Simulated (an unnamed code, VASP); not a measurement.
## AlCo in VASP and in the unnamed code

```
Al Co
1.0
     2.79372    0.00000    0.00000
     0.00000    3.95092    0.00000
     0.00000    0.00000   24.87729
Al Co
6 6
Direct
  0.00000 0.50000 0.30148
  0.00000 0.00000 0.38089
  0.00000 0.50000 0.46030
  0.00000 0.00000 0.53970
  0.00000 0.50000 0.61911
  0.00000 0.00000 0.69852
  0.50000 0.00000 0.30148
  0.50000 0.50000 0.38089
  0.50000 0.00000 0.46030
  0.50000 0.50000 0.53970
  0.50000 0.00000 0.61911
  0.50000 0.50000 0.69852
```

Alike in both runs: task single point; functional LDA; k mesh 12 × 9 × 1; occupations gaussian, width 0.1 eV; no spin polarisation.

|  | VASP | unnamed code |
| --- | --- | --- |
| version | VASP 6.6.1 | unnamed code |
| potentials or method | VASP PAW LDA potentials, release 64 (Al, Co) | scalar-relativistic, plane waves, PAW |
| plane-wave cutoff (eV) | 520 | 420 |
| valence electrons in the cell | 72 | 120 |

```csv
,VASP,unnamed code,unnamed code less VASP
gap on the k mesh at the Fermi level (eV),none,none,-
rms of the force components (eV/Å),0.295,0.302,+0.0068
```

LDA's correlation is that of Perdew and Zunger in VASP and of Perdew and Wang (1992) in the unnamed code. A gap of «none» marks a metal or a gap that the smearing closes. VASP's potentials hold 72 valence electrons a cell and the unnamed code's 120, so a difference there can come from the potentials and not from the codes. The unnamed code's warnings: xc potential rough in thin density.

Cost of the runs:

|  | VASP | unnamed code |
| --- | --- | --- |
| wall time | not given | 64 s |
| run on | 1 core | 4 threads |
| processor | AMD EPYC 7R43 (Zen 3) | Intel Xeon at 2.5 GHz (Skylake/Cascade Lake) |
| launch command | `mpirun -np 1 vasp_std > vasp.out` | `dft run input.yaml --threads 4 --pin off --max-ram 8192MiB --backend cpu --events-out ev --progress --plain --runs-dir out` |

Each run was timed once on a shared host, so it is rough. A run may also have computed things that aren't shown. The unnamed code was a development build.
